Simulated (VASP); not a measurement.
# Sm3Ta (R-3c) in VASP: single point with PBE

Aim: the single point of Sm3Ta with PBE.

Everything below comes from runs of VASP 6.6.1. Logs are shortened: lines on timing, memory, paths and dates and some standing lists are left out, and cuts for length are marked.

## 1. The cell of the first run

The structure is trigonal, space group R-3c (No. 167). Conventional cell: a = 6.602 Å, b = 6.602 Å, c = 21.286 Å, α = 90.00°, β = 90.00°, γ = 120.00°. Sm (site symmetry 2) has 2 Ta at 2.87 Å and 12 Sm at 3.63 to 4.20 Å within 4.3 Å. Ta (site symmetry -3) has 6 Sm at 2.87 Å within 3.8 Å.

The cell was generated, and may not be a known phase.

## 2. Single point, PBE

Contents of INCAR:

```
SYSTEM = Sm3Ta
PREC = Accurate ; ENCUT = 500
EDIFF = 1E-6 ; ISMEAR = 0
SIGMA = 0.2 ; LREAL = .FALSE.
LASPH = .TRUE. ; NELM = 200
ALGO = Normal ; ISIF = 2
LWAVE = .FALSE. ; LCHARG = .TRUE.
GGA = PE ; LELF = .TRUE.
LVHAR = .TRUE. ; NBANDS = 54
GGA_COMPAT = .FALSE. ; LMAXMIX = 6
```

Contents of KPOINTS:

```
Automatic mesh
0
G
  3 3 3
  0 0 0
```

Contents of POSCAR:

```
Sm3Ta
1.0
    3.3010779732      1.9058782544      7.0954622582
   -3.3010779732      1.9058782544      7.0954622582
    0.0000000000     -3.8117565149      7.0954622565
Sm Ta
6 2
Direct
    0.4322471542      0.0677528458      0.7500000000
    0.7500000000      0.4322471542      0.0677528458
    0.0677528458      0.7500000000      0.4322471542
    0.5677528458      0.9322471542      0.2500000000
    0.2500000000      0.5677528458      0.9322471542
    0.9322471542      0.2500000000      0.5677528458
    0.5000000000      0.5000000000      0.5000000000
    0.0000000000      0.0000000000      0.0000000000
```

Potentials or basis: VASP PAW PBE potentials, release 64 (Sm_3, Ta_pv), 4f in core.

The run is started by

```
> cat potpaw_PBE.64/Sm_3/POTCAR potpaw_PBE.64/Ta_pv/POTCAR > POTCAR
> mpirun -np 1 vasp_std > vasp.out
```

OUTCAR:

```text
SYSTEM = Sm3Ta
   PREC = Accurate
   ENCUT = 500
   EDIFF = 1E-6
   ISMEAR = 0
   LREAL = .FALSE.
   LASPH = .TRUE.
   NELM = 200
   ISIF = 2
   GGA = PE

 ion  position               nearest neighbor table
   1  0.432  0.068  0.750-   7 2.87   8 2.87   3 3.63   2 3.63
   2  0.750  0.432  0.068-   7 2.87   8 2.87   3 3.63   1 3.63
   3  0.068  0.750  0.432-   8 2.87   7 2.87   2 3.63   1 3.63
   4  0.568  0.932  0.250-   7 2.87   8 2.87   5 3.63   6 3.63
   5  0.250  0.568  0.932-   7 2.87   8 2.87   6 3.63   4 3.63
   6  0.932  0.250  0.568-   8 2.87   7 2.87   5 3.63   4 3.63
   7  0.500  0.500  0.500-   2 2.87   5 2.87   3 2.87   6 2.87   1 2.87   4 2.87
   8  0.000  0.000  0.000-   3 2.87   6 2.87   5 2.87   2 2.87   1 2.87   4 2.87

  LATTYP: Found a trigonal (rhomboedric) cell.
 ALAT       =     8.0545063389
 COS(alpha) =     0.6640584623

  Lattice vectors:

 A1 = (   3.3010779732,   1.9058782544,   7.0954622582)
 A2 = (  -3.3010779732,   1.9058782544,   7.0954622582)
 A3 = (   0.0000000000,  -3.8117565149,   7.0954622565)

Analysis of symmetry for initial positions (statically):
=====================================================================
 Subroutine PRICEL returns:
 Original cell was already a primitive cell.

 Routine SETGRP: Setting up the symmetry group for a
 trigonal (rhombohedral) supercell.

 Subroutine GETGRP returns: Found 12 space group operations
 (whereof  6 operations were pure point group operations)
 out of a pool of 12 trial point group operations.

The static configuration has the point symmetry S_6 .
 The point group associated with its full space group is D_3d.

Analysis of symmetry for dynamics (positions and initial velocities):
=====================================================================
 Subroutine PRICEL returns:
 Original cell was already a primitive cell.

 Routine SETGRP: Setting up the symmetry group for a
 trigonal (rhombohedral) supercell.

 Subroutine GETGRP returns: Found 12 space group operations
 (whereof  6 operations were pure point group operations)
 out of a pool of 12 trial point group operations.

The dynamic configuration has the point symmetry S_6 .
 The point group associated with its full space group is D_3d.

 Subroutine INISYM returns: Found 12 space group operations
 (whereof  6 operations are pure point group operations),
 and found     1 'primitive' translations

----------------------------------------------------------------------------------------

                                     Primitive cell

  volume of cell :     267.8446

  direct lattice vectors                    reciprocal lattice vectors
     3.301077973  1.905878254  7.095462258     0.151465674  0.087448748  0.046978382
    -3.301077973  1.905878254  7.095462258    -0.151465674  0.087448748  0.046978382
     0.000000000 -3.811756515  7.095462257     0.000000000 -0.174897495  0.046978382

  length of vectors
     8.054506339  8.054506339  8.054506339     0.181096941  0.181096941  0.181096941

  position of ions in fractional coordinates (direct lattice)
     0.432247154  0.067752846  0.750000000
     0.750000000  0.432247154  0.067752846
     0.067752846  0.750000000  0.432247154
     0.567752846  0.932247154  0.250000000
     0.250000000  0.567752846  0.932247154
     0.932247154  0.250000000  0.567752846
     0.500000000  0.500000000  0.500000000
     0.000000000  0.000000000  0.000000000

  ion indices of the primitive-cell ions
   primitive index   ion index
                 1           1
                 2           2
                 3           3
                 4           4
                 5           5
                 6           6
                 7           7
                 8           8

----------------------------------------------------------------------------------------

 KPOINTS: Automatic mesh

Automatic generation of k-mesh.
 Grid dimensions read from file:
 generate k-points for:    3    3    3

 Generating k-lattice:

  Cartesian coordinates                     Fractional coordinates (reciprocal lattice)
     0.050488558  0.029149583  0.015659461     0.333333333  0.000000000  0.000000000
    -0.050488558  0.029149583  0.015659461     0.000000000  0.333333333  0.000000000
     0.000000000 -0.058299165  0.015659461     0.000000000  0.000000000  0.333333333

  Length of vectors
     0.060365647  0.060365647  0.060365647

  Shift w.r.t. Gamma in fractional coordinates (k-lattice)
     0.000000000  0.000000000  0.000000000

 Subroutine IBZKPT returns following result:
 ===========================================

 Found      6 irreducible k-points:

 Following reciprocal coordinates:
            Coordinates               Weight
  0.000000  0.000000  0.000000      1.000000
  0.333333  0.000000 -0.000000      6.000000
  0.333333  0.333333 -0.000000      6.000000
 -0.333333  0.333333  0.000000      6.000000
  0.333333  0.333333  0.333333      2.000000
 -0.333333  0.333333  0.333333      6.000000
   k-points           NKPTS =      6   k-points in BZ     NKDIM =      6   number of bands    NBANDS=     54
   number of dos      NEDOS =    301   number of ions     NIONS =      8
   total plane-waves  NPLWV = 216000
   dimension x,y,z NGX =    60 NGY =   60 NGZ =   60
   dimension x,y,z NGXF=   120 NGYF=  120 NGZF=  120
   ions per type =               6   2
   NGX,Y,Z   is equivalent  to a cutoff of  12.38, 12.38, 12.38 a.u.
   NGXF,Y,Z  is equivalent  to a cutoff of  24.77, 24.77, 24.77 a.u.
 SYSTEM =  Sm3Ta
   PREC   = accura    normal or accurate (medium, high low for compatibility)
   ISTART =      0    job   : 0-new  1-cont  2-samecut
   ICHARG =      2    charge: 1-file 2-atom 10-const
   ISPIN  =      1    spin polarized calculation?
   LNONCOLLINEAR =      F non collinear calculations
   LSORBIT =      F    spin-orbit coupling
   LASPH  =      T    aspherical Exc in radial PAW
   ENCUT  =  500.0 eV  36.75 Ry    6.06 a.u.  14.69 14.69 14.69*2*pi/ulx,y,z
   NELM   =    200;   NELMIN=  2; NELMDL= -5     # of ELM steps
   EDIFF  = 0.1E-05   stopping-criterion for ELM
   LREAL  =      F    real-space projection
   EDIFFG = 0.1E-04   stopping-criterion for IOM
   NSW    =      0    number of steps for IOM
   IBRION =     -1    ionic relax: 0-MD 1-quasi-New 2-CG
   NFREE  =      0    steps in history (QN), initial steepest desc. (CG)
   ISIF   =      2    stress and relaxation
   ISYM   =      2    0-nonsym 1-usesym 2-fastsym
   POTIM  = 0.5000    time-step for ionic-motion
   TEBEG  =    0.0;   TEEND  =   0.0 temperature during run
   PSTRESS=    0.0 pullay stress
   NELECT =      88.0000    total number of electrons
   NUPDOWN=      -1.0000    fix difference up-down
   EMIN   =  10.00;   EMAX   =-10.00  energy-range for DOS
   EFERMI =   0.00;   METHOD = LEGACY
   ISMEAR =     0;   SIGMA  =   0.20  broadening in eV -4-tet -1-fermi 0-gaus
   EFERMI_NEDOS =   21; number of points for ismear=-14 and -15
   IALGO  =     38    algorithm
   IMIX   =      4    mixing-type and parameters
     AMIX     =   0.40;   BMIX     =  1.00
     AMIX_MAG =   1.60;   BMIX_MAG =  1.00
  volume/ion in A,a.u.               =      33.48       225.94
  Fermi-wavevector in a.u.,A,eV,Ry     =   1.129644  2.134717 17.362320  1.276095
  Thomas-Fermi vector in A             =   2.266338
   LORBIT       =      0    0 simple, 1 ext, 2 COOP (PROOUT), +10 PAW based schemes
   GGA     = PE    functional components
   LHFCALC =     F    Hartree Fock is set to
   AEXX    =    0.0000 exact exchange contribution
   IVDW    =     0    specifies the selected vdW correction
   LEPSILON=     F    determine dielectric tensor
   LRPA    =     F    only Hartree local field effects (RPA)
 non-spin polarized calculation
 Gauss-broadening in eV      SIGMA  =   0.20
  energy-cutoff  :      500.00
  volume of cell :      267.84
 maximum number of plane-waves:      6820
   NGX = 29   NGY = 29   NGZ = 29

 number of electron      87.9999999 magnetization

 Free energy of the ion-electron system (eV)
  ---------------------------------------------------
  ext. energy  EPLUGINS =         0.00000000
  ---------------------------------------------------
  free energy    TOTEN  =       -46.01264930 eV

  energy without entropy =      -45.72607631  energy(sigma->0) =      -45.86936281

 E-fermi :   2.5753     XC(G=0):  -9.5878

 val. band max:        2.5616303393   @ k =  -0.3333   0.3333   0.0000
 cond. band min:       2.5931408074   @ k =  -0.3333   0.3333   0.0000
 fundamental gap:      0.0315104680
 Fermi energy:         2.5753231472

 k-point     1 :       0.0000    0.0000    0.0000
  band No.  band energies     occupation
      1     -38.3541      2.00000
      2     -38.3483      2.00000
      3     -38.3125      2.00000
      4     -38.3125      2.00000
      5     -38.3077      2.00000
      6     -38.3077      2.00000
[... 46 lines left out ...]
     53       4.1263      0.00000
     54       4.2923      0.00000

 k-point     2 :       0.3333    0.0000   -0.0000
  band No.  band energies     occupation
      1     -38.3448      2.00000
      2     -38.3375      2.00000
      3     -38.3201      2.00000
      4     -38.3156      2.00000
      5     -38.3126      2.00000
      6     -38.3126      2.00000
[... 46 lines left out ...]
     53       4.1881      0.00000
     54       4.4254      0.00000

 k-point     3 :       0.3333    0.3333   -0.0000
  band No.  band energies     occupation
      1     -38.3453      2.00000
      2     -38.3373      2.00000
      3     -38.3184      2.00000
      4     -38.3176      2.00000
      5     -38.3157      2.00000
      6     -38.3088      2.00000
[... 46 lines left out ...]
     53       4.0367      0.00000
     54       4.5230      0.00000

 k-point     4 :      -0.3333    0.3333    0.0000
  band No.  band energies     occupation
      1     -38.3345      2.00000
      2     -38.3342      2.00000
      3     -38.3208      2.00000
      4     -38.3190      2.00000
      5     -38.3181      2.00000
      6     -38.3167      2.00000
[... 46 lines left out ...]
     53       4.7485      0.00000
     54       4.8384      0.00000

 k-point     5 :       0.3333    0.3333    0.3333
  band No.  band energies     occupation
      1     -38.3527      2.00000
      2     -38.3498      2.00000
      3     -38.3113      2.00000
      4     -38.3113      2.00000
      5     -38.3089      2.00000
      6     -38.3089      2.00000
[... 46 lines left out ...]
     53       4.0316      0.00000
     54       4.1008      0.00000

 k-point     6 :      -0.3333    0.3333    0.3333
  band No.  band energies     occupation
      1     -38.3419      2.00000
      2     -38.3411      2.00000
      3     -38.3195      2.00000
      4     -38.3167      2.00000
      5     -38.3150      2.00000
      6     -38.3090      2.00000
[... 46 lines left out ...]
     53       4.1706      0.00000
     54       4.5336      0.00000

------------------------ aborting loop because EDIFF is reached ----------------------------------------

  FORCE on cell =-STRESS in cart. coord.  units (eV):
  Direction    XX          YY          ZZ          XY          YZ          ZX
  --------------------------------------------------------------------------------------
  -------------------------------------------------------------------------------------
  Total        0.3020668      0.3020668      0.1392637      0.0000000      0.0000000      0.0000000
  in kB        1.8068857      1.8068857      0.8330397      0.0000000      0.0000000      0.0000000
  external PRESSURE =       1.4822703 kB  Pullay stress =       0.0000000 kB

 VOLUME and BASIS-vectors are now :
 -----------------------------------------------------------------------------
  energy-cutoff  :      500.00
  volume of cell :      267.84
      direct lattice vectors                 reciprocal lattice vectors
     3.301077973  1.905878254  7.095462258     0.151465674  0.087448748  0.046978382
    -3.301077973  1.905878254  7.095462258    -0.151465674  0.087448748  0.046978382
     0.000000000 -3.811756515  7.095462257     0.000000000 -0.174897495  0.046978382

 POSITION                                       TOTAL-FORCE (eV/Angst)
 -----------------------------------------------------------------------------------
      1.20322     -1.90588      8.86933         0.004145      0.000000     -0.000000
      1.04893      1.99496      8.86933        -0.002073      0.003590      0.000000
     -2.25215     -0.08908      8.86933        -0.002073     -0.003590     -0.000000
     -1.20322      1.90588     12.41706        -0.004145     -0.000000     -0.000000
     -1.04893     -1.99496     12.41706         0.002073     -0.003590     -0.000000
      2.25215      0.08908     12.41706         0.002073      0.003590      0.000000
      0.00000     -0.00000     10.64319        -0.000000      0.000000      0.000000
      0.00000      0.00000      0.00000        -0.000000      0.000000      0.000000
 -----------------------------------------------------------------------------------
    total drift:                               -0.000000     -0.000000      0.000000

  FREE ENERGIE OF THE ION-ELECTRON SYSTEM (eV)
  ---------------------------------------------------
  free  energy   TOTEN  =       -46.0126493011 eV

  energy  without entropy=      -45.7260763125  energy(sigma->0) =      -45.86936281
```

Wall time 75 s (1 thread of Intel Xeon 6975P-C (Granite Rapids), shared host); peak memory 0.48 GiB.

What came out:

```
Free energy            : -46.0126 eV
Pressure               : 0.1 GPa
Largest force          : 0.004 eV/Å
Band gap on the k mesh : zero (bands 44 and 45 overlap by 0.23 eV)
```

Forces in eV/Å, atoms in the order of the input:
```
Sm   0.004  0.000  0.000
Sm  -0.002  0.004  0.000
Sm  -0.002 -0.004  0.000
Sm  -0.004  0.000  0.000
Sm   0.002 -0.004  0.000
Sm   0.002  0.004  0.000
Ta   0.000  0.000  0.000
Ta   0.000  0.000  0.000
```

Levels at points of the mesh, in eV from the Fermi level:
```
           k point  band 41  band 42  band 43  band 44  band 45  band 46  band 47  band 48
(0.00, 0.00, 0.00)    -0.24    -0.24    -0.18    -0.15    -0.15     0.27     0.46     0.46
```

Caveat: the k points lie up to 0.38 Å⁻¹ apart; spin-orbit coupling is left out, which moves the levels of the heavy elements; the 4f electrons are frozen in the core, so they carry no moment and show no levels.

The gap in the log of VASP goes by the Fermi energy; the results here count the filled bands.